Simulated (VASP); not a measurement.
# GaN (F-43m) in VASP: settings compared

The runs below take GaN through dielectric tensor, elastic constants, with PBEsol, LDA.

All numbers are computed with VASP 6.6.1; they aren't measurements. Logs are shortened: lines on timing, memory, paths and dates and some standing lists are left out, and cuts for length are marked.

**1. The cell of the first run**

Symmetry: F-43m, No. 216, cubic system. The conventional cell has a = 4.507 Å, b = 4.507 Å, c = 4.507 Å, α = 90.00°, β = 90.00°, γ = 90.00°. Within 2.6 Å of Ga (site symmetry -43m) lie 4 N at 1.95 Å. Within 2.6 Å of N (site symmetry -43m) lie 4 Ga at 1.95 Å.

**2. Dielectric tensor, PBEsol**

Contents of INCAR:

```
SYSTEM = GaN
PREC     = Accurate       ! precision mode
ENCUT    = 520            ! plane-wave cutoff, eV
EDIFF    = 1E-8           ! SCF threshold, eV
ISMEAR   = 0              ! smearing method
SIGMA    = 0.01           ! smearing width, eV
LREAL    = .FALSE.        ! projectors in reciprocal space
LASPH    = .TRUE.         ! aspherical terms in the spheres
NELM     = 100            ! most SCF steps
ALGO     = Normal         ! electronic algorithm
ISIF     = 2              ! what is computed and relaxed
LWAVE    = .FALSE.        ! write WAVECAR
LCHARG   = .FALSE.        ! write CHGCAR
GGA      = PS             ! functional
LEPSILON = .TRUE.         ! dielectric tensor by DFPT
```

Contents of KPOINTS:

```
regular mesh
0
G
  10 10 10
  0 0 0
```

Contents of POSCAR:

```
GaN
1.0
    0.0000000000      2.2535006075      2.2535006075
    2.2535006075      0.0000000000      2.2535006075
    2.2535006075      2.2535006075      0.0000000000
Ga N
1 1
Direct
    0.0000000000      0.0000000000      0.0000000000
    0.2500000000      0.2500000000      0.2500000000
```

Potentials or basis: VASP PAW PBE potentials, release 64 (Ga_d, N).

Launch:

```console
$ cat potpaw_PBE.64/Ga_d/POTCAR potpaw_PBE.64/N/POTCAR > POTCAR
$ mpirun -np 1 vasp_std > vasp.out
```

OUTCAR:

```text
SYSTEM = GaN
   PREC = Accurate
   ENCUT = 520
   EDIFF = 1E-8
   ISMEAR = 0
   LREAL = .FALSE.
   LASPH = .TRUE.
   NELM = 100
   ISIF = 2
   GGA = PS
   LEPSILON = .TRUE.

 ion  position               nearest neighbor table
   1  0.000  0.000  0.000-   2 1.95   2 1.95   2 1.95   2 1.95
   2  0.250  0.250  0.250-   1 1.95   1 1.95   1 1.95   1 1.95

  LATTYP: Found a face centered cubic cell.
 ALAT       =     4.5070012150

  Lattice vectors:

 A1 = (   0.0000000000,   2.2535006075,   2.2535006075)
 A2 = (   2.2535006075,   0.0000000000,   2.2535006075)
 A3 = (   2.2535006075,   2.2535006075,   0.0000000000)

Analysis of symmetry for initial positions (statically):
=====================================================================
 Subroutine PRICEL returns:
 Original cell was already a primitive cell.

 Routine SETGRP: Setting up the symmetry group for a
 face centered cubic supercell.

 Subroutine GETGRP returns: Found 24 space group operations
 (whereof 24 operations were pure point group operations)
 out of a pool of 48 trial point group operations.

The static configuration has the point symmetry T_d .

Analysis of symmetry for dynamics (positions and initial velocities):
=====================================================================
 Subroutine PRICEL returns:
 Original cell was already a primitive cell.

 Routine SETGRP: Setting up the symmetry group for a
 face centered cubic supercell.

 Subroutine GETGRP returns: Found 24 space group operations
 (whereof 24 operations were pure point group operations)
 out of a pool of 48 trial point group operations.

The dynamic configuration has the point symmetry T_d .

 Subroutine INISYM returns: Found 24 space group operations
 (whereof 24 operations are pure point group operations),
 and found     1 'primitive' translations

----------------------------------------------------------------------------------------

                                     Primitive cell

  volume of cell :      22.8877

  direct lattice vectors                    reciprocal lattice vectors
     0.000000000  2.253500607  2.253500607    -0.221877020  0.221877020  0.221877020
     2.253500607  0.000000000  2.253500607     0.221877020 -0.221877020  0.221877020
     2.253500607  2.253500607  0.000000000     0.221877020  0.221877020 -0.221877020

  length of vectors
     3.186931122  3.186931122  3.186931122     0.384302272  0.384302272  0.384302272

  position of ions in fractional coordinates (direct lattice)
     0.000000000  0.000000000  0.000000000
     0.250000000  0.250000000  0.250000000

  ion indices of the primitive-cell ions
   primitive index   ion index
                 1           1
                 2           2

----------------------------------------------------------------------------------------

 KPOINTS: regular mesh

Automatic generation of k-mesh.
 Grid dimensions read from file:
 generate k-points for:   10   10   10

 Generating k-lattice:

  Cartesian coordinates                     Fractional coordinates (reciprocal lattice)
    -0.022187702  0.022187702  0.022187702     0.100000000  0.000000000  0.000000000
     0.022187702 -0.022187702  0.022187702     0.000000000  0.100000000  0.000000000
     0.022187702  0.022187702 -0.022187702     0.000000000  0.000000000  0.100000000

  Length of vectors
     0.038430227  0.038430227  0.038430227
[... 79 lines left out ...]
   GGA     = PS    functional components
   LHFCALC =     F    Hartree Fock is set to
   AEXX    =    0.0000 exact exchange contribution
   IVDW    =     0    specifies the selected vdW correction
   LEPSILON=     T    determine dielectric tensor
   LRPA    =     F    only Hartree local field effects (RPA)
 non-spin polarized calculation
 Gauss-broadening in eV      SIGMA  =   0.01
  energy-cutoff  :      520.00
  volume of cell :       22.89
 maximum number of plane-waves:       636
   NGX = 11   NGY = 11   NGZ = 11

--------------------------------------- Ionic step        1  -------------------------------------------

 number of electron      18.0000004 magnetization

 E-fermi :   5.2289     XC(G=0): -11.9019

 val. band max:        5.1491721543   @ k =   0.0000   0.0000   0.0000
 cond. band min:       6.8322235302   @ k =   0.0000   0.0000   0.0000
 fundamental gap:      1.6830513758
 Fermi energy:         5.2288848066

 k-point     1 :       0.0000    0.0000    0.0000
  band No.  band energies     occupation
      1     -10.7825      2.00000
      2      -8.2535      2.00000
      3      -8.2535      2.00000
      4      -8.2535      2.00000
      5      -7.9285      2.00000
      6      -7.9285      2.00000
      7       5.1492      2.00000
      8       5.1492      2.00000
      9       5.1492      2.00000
     10       6.8322      0.00000
     11      15.3524      0.00000
     12      15.3524      0.00000
     13      15.3524      0.00000
[... 354 lines left out ...]
  band No.  band energies     occupation
      1      -9.7737      2.00000
      2      -8.1246      2.00000
      3      -8.0265      2.00000
      4      -8.0257      2.00000
      5      -7.8672      2.00000
      6      -7.0134      2.00000
      7       0.0959      2.00000
      8       2.6440      2.00000
      9       2.9736      2.00000
     10       9.4954      0.00000
     11      12.2256      0.00000
     12      15.8157      0.00000
     13      17.9220      0.00000

 [... further k-points ...]

  FORCE on cell =-STRESS in cart. coord.  units (eV):
  Direction    XX          YY          ZZ          XY          YZ          ZX
  --------------------------------------------------------------------------------------
  -------------------------------------------------------------------------------------
  Total       -0.1879812     -0.1879812     -0.1879812      0.0000000     -0.0000000      0.0000000
  in kB      -13.1589699    -13.1589699    -13.1589699      0.0000000     -0.0000000      0.0000000
  external PRESSURE =     -13.1589699 kB  Pullay stress =       0.0000000 kB

 VOLUME and BASIS-vectors are now :
 -----------------------------------------------------------------------------
  energy-cutoff  :      520.00
  volume of cell :       22.89
      direct lattice vectors                 reciprocal lattice vectors
     0.000000000  2.253500607  2.253500607    -0.221877020  0.221877020  0.221877020
     2.253500607  0.000000000  2.253500607     0.221877020 -0.221877020  0.221877020
     2.253500607  2.253500607  0.000000000     0.221877020  0.221877020 -0.221877020

 POSITION                                       TOTAL-FORCE (eV/Angst)
 -----------------------------------------------------------------------------------
      0.00000      0.00000      0.00000        -0.000000     -0.000000     -0.000000
      1.12675      1.12675      1.12675         0.000000      0.000000      0.000000
 -----------------------------------------------------------------------------------
    total drift:                                0.000001      0.000001      0.000001

  FREE ENERGIE OF THE ION-ELECTRON SYSTEM (eV)
  ---------------------------------------------------
  free  energy   TOTEN  =       -13.1219586071 eV

  energy  without entropy=      -13.1219586071  energy(sigma->0) =      -13.12195861

 HEAD OF MICROSCOPIC STATIC DIELECTRIC TENSOR (INDEPENDENT PARTICLE, excluding Hartree and local field effects)
 ------------------------------------------------------
           6.265073     0.000000    -0.000000
          -0.000000     6.265073     0.000000
           0.000000    -0.000000     6.265073
 ------------------------------------------------------

 Free energy of the ion-electron system (eV)
  ---------------------------------------------------
  ---------------------------------------------------
  free energy    TOTEN  =        -0.34320442 eV

  energy without entropy =       -0.34320442

------------------------ aborting loop because EDIFF is reached ----------------------------------------

--------------------------------------- Ionic step        2  -------------------------------------------

------------------------ aborting loop because EDIFF is reached ----------------------------------------

--------------------------------------- Ionic step        3  -------------------------------------------

 Free energy of the ion-electron system (eV)
  ---------------------------------------------------
  ---------------------------------------------------
  free energy    TOTEN  =        -0.34320438 eV

  energy without entropy =       -0.34320438

------------------------ aborting loop because EDIFF is reached ----------------------------------------

 PIEZOELECTRIC TENSOR FIELD DIRECTION 3  (e Angst)
 -----------------------------------------------------------------------------
    -0.00102 -1.45335  0.00000           ( -0.00000 -0.10024  0.00000)
    -1.45335 -0.00102  0.00000           ( -0.10024 -0.00000  0.00000)
     0.00000  0.00000  0.00096           (  0.00000  0.00000 -0.00000)

 PIEZOELECTRIC TENSOR FIELD DIRECTION 3  (C/m^2)
 -----------------------------------------------------------------------------
    -0.00071 -1.01737  0.00000
    -1.01737 -0.00071  0.00000
     0.00000  0.00000  0.00067

 MACROSCOPIC STATIC DIELECTRIC TENSOR (including local field effects in DFT)
 ------------------------------------------------------
           6.082825     0.000000    -0.000000
           0.000000     6.082825     0.000000
           0.000000     0.000000     6.082825
 ------------------------------------------------------

 PIEZOELECTRIC TENSOR (including local field effects)  for field in x, y, z        (e  Angst)
          XX          YY          ZZ          XY          YZ          ZX
  --------------------------------------------------------------------------------
  x     0.00000    -0.00000    -0.00000     0.00000    -1.45469     0.00000
  y    -0.00000     0.00000     0.00000     0.00000     0.00000    -1.45469
  z    -0.00000    -0.00000     0.00000    -1.45469     0.00000     0.00000

 PIEZOELECTRIC TENSOR (including local field effects)  for field in x, y, z        (C/m^2)
          XX          YY          ZZ          XY          YZ          ZX
  --------------------------------------------------------------------------------
  x     0.00000    -0.00000    -0.00000     0.00000    -1.01830     0.00000
  y    -0.00000     0.00000     0.00000     0.00000     0.00000    -1.01830
  z    -0.00000    -0.00000     0.00000    -1.01830     0.00000     0.00000

 BORN EFFECTIVE CHARGES (including local field effects) (in |e|, cummulative output)
 ---------------------------------------------------------------------------------
 ion    1
    1     2.65524     0.00000     0.00000
    2    -0.00000     2.65524    -0.00000
    3    -0.00000     0.00000     2.65524
 ion    2
    1    -2.65524     0.00000     0.00000
    2     0.00000    -2.65524     0.00000
    3     0.00000    -0.00000    -2.65524
```

It took 3.4 min on 1 thread of Intel Xeon Platinum 8375C at 2.90GHz (Ice Lake), shared host; peak memory 0.26 GiB.

What came out:

```
Band gap on the k mesh                  : 1.68 eV, direct
Electronic dielectric tensor (diagonal) : 6.08
Born charges (mean of the diagonal)     : Ga +2.66; N -2.66 e
```

Levels at points of the mesh, in eV from the valence-band top:
```tsv
k point	band 5	band 6	band 7	band 8	band 9	band 10	band 11	band 12	band 13
(0.00, 0.00, 0.00)	-13.08	-13.08	0.00	0.00	0.00	1.68	10.20	10.20	10.20
(0.50, 0.00, 0.00)	-13.03	-11.83	-7.11	-0.98	-0.98	4.56	8.63	10.26	10.26
(0.50, 0.50, 0.00)	-13.00	-11.40	-6.18	-2.73	-2.73	3.22	6.56	11.57	13.88
```

Electronic dielectric tensor:
```
6.08 0.00 0.00
0.00 6.08 0.00
0.00 0.00 6.08
```

Born effective charge tensors (e):
atom 1, Ga
```
2.66 0.00 0.00
0.00 2.66 0.00
0.00 0.00 2.66
```
atom 2, N
```
-2.66  0.00  0.00
 0.00 -2.66  0.00
 0.00  0.00 -2.66
```

Caveat: the PAW data sets were made with another functional, which shifts forces and pressure a little.

**3. Elastic constants, LDA**

Contents of INCAR:

```
SYSTEM = GaN
  ALGO = Normal
  EDIFF = 1E-8
  ENCUT = 600
  IBRION = 6
  ISIF = 3
  ISMEAR = -1
  LASPH = .True.
  LCHARG = .False.
  LREAL = .False.
  LWAVE = .False.
  NELM = 100
  NFREE = 2
  NSW = 1
  POTIM = 0.015
  PREC = Accurate
  SIGMA = 0.05
```

Contents of KPOINTS:

```
k-points
0
Gamma
  7 7 7
  0 0 0
```

POSCAR is that of step 2.

Potentials or basis: VASP PAW LDA potentials, release 64 (Ga_d, N).

Launch:

```console
$ cat potpaw_LDA.64/Ga_d/POTCAR potpaw_LDA.64/N/POTCAR > POTCAR
$ mpirun -np 1 vasp_std > vasp.out
```

OUTCAR:

```text
SYSTEM = GaN
   EDIFF = 1E-8
   ENCUT = 600
   IBRION = 6
   ISIF = 3
   ISMEAR = -1
   LASPH = .True.
   LREAL = .False.
   NELM = 100
   NFREE = 2
   NSW = 1
   POTIM = 0.015
   PREC = Accurate

 ion  position               nearest neighbor table
   1  0.000  0.000  0.000-   2 1.95   2 1.95   2 1.95   2 1.95
   2  0.250  0.250  0.250-   1 1.95   1 1.95   1 1.95   1 1.95

  LATTYP: Found a face centered cubic cell.
 ALAT       =     4.5070012150

  Lattice vectors:

 A1 = (   0.0000000000,   2.2535006075,   2.2535006075)
 A2 = (   2.2535006075,   0.0000000000,   2.2535006075)
 A3 = (   2.2535006075,   2.2535006075,   0.0000000000)

[... 801 lines left out ...]
          X           Y           Z          XY          YZ          ZX
  --------------------------------------------------------------------------------
  x     0.00000    -0.00000    -0.00000     0.00000     7.46977     0.00000
  y    -0.00000     0.00000    -0.00000     0.00000     0.00000     7.46977
  z    -0.00000    -0.00000     0.00000     7.46977     0.00000     0.00000

 INTERNAL STRAIN TENSOR FOR ION    2 for displacements in x,y,z  (eV/Angst):
          X           Y           Z          XY          YZ          ZX
  --------------------------------------------------------------------------------
  x    -0.00000    -0.00000    -0.00000     0.00000    -7.47181     0.00000
  y    -0.00000     0.00000    -0.00000     0.00000     0.00000    -7.47181
  z    -0.00000    -0.00000    -0.00000    -7.47181     0.00000     0.00000

 Eigenvectors and eigenvalues of the dynamical matrix
 ----------------------------------------------------

   1 f  =   15.866405 THz    99.691563 2PiTHz  529.246305 cm-1    65.618149 meV
             X         Y         Z           dx          dy          dz
      0.000000  0.000000  0.000000    -0.000000   -0.409146   -0.000000
      1.126750  1.126750  1.126750     0.000000    0.912469    0.000000
[... 21 lines left out ...]
   6 f/i=    0.003658 THz     0.022983 2PiTHz    0.122012 cm-1     0.015128 meV
             X         Y         Z           dx          dy          dz
      0.000000  0.000000  0.000000    -0.855703    0.316500    0.014144
      1.126750  1.126750  1.126750    -0.383692    0.141917    0.006342

--------------------------------------------------------------------------------------------------------

 ELASTIC MODULI CONTR FROM IONIC RELAXATION (kBar)
 Direction    XX          YY          ZZ          XY          YZ          ZX
 --------------------------------------------------------------------------------
 XX          -0.0000     -0.0000     -0.0000     -0.0000     -0.0000     -0.0000
 YY          -0.0000     -0.0000     -0.0000     -0.0000     -0.0000      0.0000
 ZZ          -0.0000     -0.0000     -0.0000     -0.0000     -0.0000     -0.0000
 XY          -0.0000     -0.0000     -0.0000   -325.1781      0.0000      0.0000
 YZ          -0.0000     -0.0000     -0.0000      0.0000   -325.1781      0.0000
 ZX          -0.0000      0.0000     -0.0000      0.0000      0.0000   -325.1781
 --------------------------------------------------------------------------------

 TOTAL ELASTIC MODULI (kBar)
 Direction    XX          YY          ZZ          XY          YZ          ZX
 --------------------------------------------------------------------------------
 XX        2678.6085   1368.8381   1368.8381      0.0000     -0.0000      0.0000
 YY        1368.8381   2678.6085   1368.8381     -0.0000      0.0000      0.0000
 ZZ        1368.8381   1368.8381   2678.6085     -0.0000     -0.0000     -0.0000
 XY           0.0000     -0.0000     -0.0000   1552.8433     -0.0000      0.0000
 YZ          -0.0000      0.0000     -0.0000     -0.0000   1552.8433      0.0000
 ZX           0.0000      0.0000     -0.0000      0.0000      0.0000   1552.8433
 --------------------------------------------------------------------------------
```

Wall time 4 min (1 thread of Intel Xeon 6975P-C, shared host); peak memory 0.2 GiB.

Results:

```yaml
Elastic_constants_C11_C12_C44: 262, 131, 155 GPa
Voigt_bulk_modulus: 175 GPa
Highest_phonon_frequency_at_Γ_LO-TO_splitting_left_out: 529 cm⁻¹
```

Phonon frequencies in cm⁻¹ (negative: imaginary):
| q point | frequencies |
| --- | --- |
| (0.000, 0.000, 0.000) | 0 0 0 529 529 529 |

Elastic tensor in Voigt notation (GPa, in the Cartesian axes of the cell as first typed):
```
262 131 131   0   0   0
131 262 131   0   0   0
131 131 262   0   0   0
  0   0   0 155   0   0
  0   0   0   0 155   0
  0   0   0   0   0 155
```

Clamped-ion elastic tensor (GPa):
```
262 131 131   0   0   0
131 262 131   0   0   0
131 131 262   0   0   0
  0   0   0 188   0   0
  0   0   0   0 188   0
  0   0   0   0   0 188
```

Pressure term: the cell is under a tension of 5.6 GPa (a pressure of −5.6 GPa), the mean of the first three numbers on OUTCAR's first "in kB" line. That line isn't among those quoted here. By convention, VASP's IBRION = 6 tables give the curvature of the energy in logarithmic strain, while the moduli and stability follow from the slopes of stress against strain. In a stressed cell the two differ by the pressure in the nine constants of the upper-left block (C11, C12, …, C33). So 5.6 GPa was taken from those nine, and the others, such as C44, are unchanged. That makes C11 262 GPa in place of 268, and the Voigt bulk modulus 175 GPa in place of 181. The table in the OUTCAR excerpt is as VASP printed it.

Caveat: the cell is under stress, which shifts elastic constants.

(Part 1 of 2 ends here.)
